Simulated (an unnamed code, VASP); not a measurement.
**CsBr: VASP beside the unnamed code**

```
CELL_PARAMETERS angstrom
4.32562 0.00000 0.00000
0.00000 4.32562 0.00000
0.00000 0.00000 4.32562
ATOMIC_POSITIONS crystal
Cs 0.00000 0.00000 0.00000
Br 0.50000 0.50000 0.50000
```

Alike in both runs: task single point; functional PBE; k mesh 6 × 6 × 6; occupations fermi-dirac, width 0.05 eV; no spin polarisation.

|  | VASP | unnamed code |
| --- | --- | --- |
| version | VASP 6.6.1 | unnamed code |
| potentials or method | VASP PAW PBE potentials, release 64 (Cs_sv, Br), cutoff 500 eV | all-electron LAPW, scalar-relativistic |

```tsv
	VASP	unnamed code	unnamed code less VASP
gap on the k mesh at the Fermi level (eV)	4.41	4.42	+0.013
least direct gap on the mesh (eV)	4.42	4.43	+0.010
pressure (GPa)	0.7	0.6	-0.05
```

The unnamed code ran all-electron here, and VASP with PAW potentials.

Neither program's run includes spin-orbit coupling.

How long it took:

|  | VASP | unnamed code |
| --- | --- | --- |
| wall time | not given | 1.8 s |
| run on | 1 core | 1 thread |
| processor | AMD EPYC 9R14 (Zen 4) | AMD EPYC 9R45 (Zen 5) |
| launch command | `mpirun -np 1 vasp_std > vasp.out` | `dft run input.yaml --threads 1 --pin off --max-ram 3072MiB --backend cpu --events-out ev --progress --plain --runs-dir out` |

Each time is that of a single run on a shared host, so it is rough. A run may also have computed things that aren't shown. The unnamed code was a development build. These times show the scale of the cost.
